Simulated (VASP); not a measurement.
Set up this calculation in VASP 6.6.1, as the native input.

```
Task                   : single point
Functional             : PBE
Potentials or basis    : VASP PAW PBE potentials, release 64 (Sr_sv, Te)
Cutoff                 : 500 eV
k mesh                 : 8 × 8 × 8
Occupations            : gaussian, width 0.02 eV
Spin                   : no spin polarisation
Dipole correction      : no
Further INCAR settings : ALGO = Normal; EDIFF = 1e-06; NBANDS = 15
```

The structure of SrTe lies in POSCAR:

```
SrTe
1.0
    0.0000000000      3.3596447241      3.3596447241
    3.3596447241      0.0000000000      3.3596447241
    3.3596447241      3.3596447241      0.0000000000
Sr Te
1 1
Direct
    0.0000000000      0.0000000000      0.0000000000
    0.5000000000      0.5000000000      0.5000000000
```

The input as run:

INCAR

```
SYSTEM = SrTe
ALGO = Normal ; EDIFF = 1E-6
ENCUT = 500 ; GGA = PE
GGA_COMPAT = .FALSE. ; ISIF = 2
ISMEAR = 0 ; LASPH = .TRUE.
LCHARG = .FALSE. ; LREAL = .FALSE.
LWAVE = .FALSE. ; NBANDS = 15
NELM = 120 ; PREC = Accurate
SIGMA = 0.02
```

KPOINTS

```
k-points
0
G
  8 8 8
  0 0 0
```

Potentials or basis: VASP PAW PBE potentials, release 64 (Sr_sv, Te).

Launch:

```bash
$ cat potpaw_PBE.64/Sr_sv/POTCAR potpaw_PBE.64/Te/POTCAR > POTCAR
$ mpirun -np 1 vasp_std > vasp.out
```

It gave:

| Quantity | Value |
| --- | --- |
| Pressure | 0.1 GPa |
| Band gap on the k mesh | 1.76 eV (least direct gap 2.48 eV) |

Caveat: spin-orbit coupling is left out, which moves the levels of the heavy elements.

It took 42 s on 1 thread of Intel Xeon 8259CL, with other jobs on the host, peak memory 0.19 GiB.
